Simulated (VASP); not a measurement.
GaAs: single point with r2SCAN

Crystal: GaAs.

```
Ga As
1.0
     0.05666    2.83309    2.83309
     2.83309    0.05666    2.83309
     2.88975    2.88975    0.00000
Ga As
1 1
Direct
  0.00260 0.00260 0.99740
  0.24740 0.24740 0.25260
```

This cell differs from its parent crystal: shear xy strain +4.0%.

```json
{"Program": "VASP 6.6.1", "Task": "single point", "Functional": "r2SCAN", "Potentials or basis": "VASP PAW PBE potentials, release 64 (Ga_d, As)", "Cutoff": "520 eV", "k mesh": "8 × 8 × 8", "Occupations": "gaussian, width 0.01 eV", "Spin": "no spin polarisation"}
```

| Quantity | Value |
| --- | --- |
| Pressure | 0.2 GPa |
| Band gap on the k mesh | 0.75 eV, direct |

Stress tensor (GPa, compression positive):
```
 0.19 -2.43  0.00
-2.43  0.19  0.00
 0.00  0.00  0.11
```

Levels at points of the mesh, in eV from the valence-band top:
```csv
k point,band 6,band 7,band 8,band 9,band 10,band 11,band 12,band 13
"(0.00, 0.00, 0.00)",-13.33,-0.31,-0.18,0.00,0.75,3.67,3.93,4.10
"(0.50, 0.00, 0.00)",-11.41,-6.91,-1.48,-1.38,0.97,4.68,4.79,8.01
"(0.50, 0.50, 0.00)",-10.73,-7.13,-3.14,-2.67,1.36,2.05,10.55,10.76
"(0.00, 0.00, 0.50)",-11.57,-6.98,-1.30,-1.17,1.38,4.86,4.99,8.23
"(0.50, 0.00, 0.50)",-10.72,-7.12,-2.91,-2.91,1.61,1.79,10.44,10.57
```

Wall time 2 min on 1 thread of Intel(R) Xeon(R) 6975P-C (Granite Rapids) (shared host), peak memory 0.21 GiB.

Caveat: the cell differs from its parent crystal (shear xy strain +4.0%); the PAW data sets were made with another functional, which shifts forces and pressure a little. A k mesh can miss the band edges.
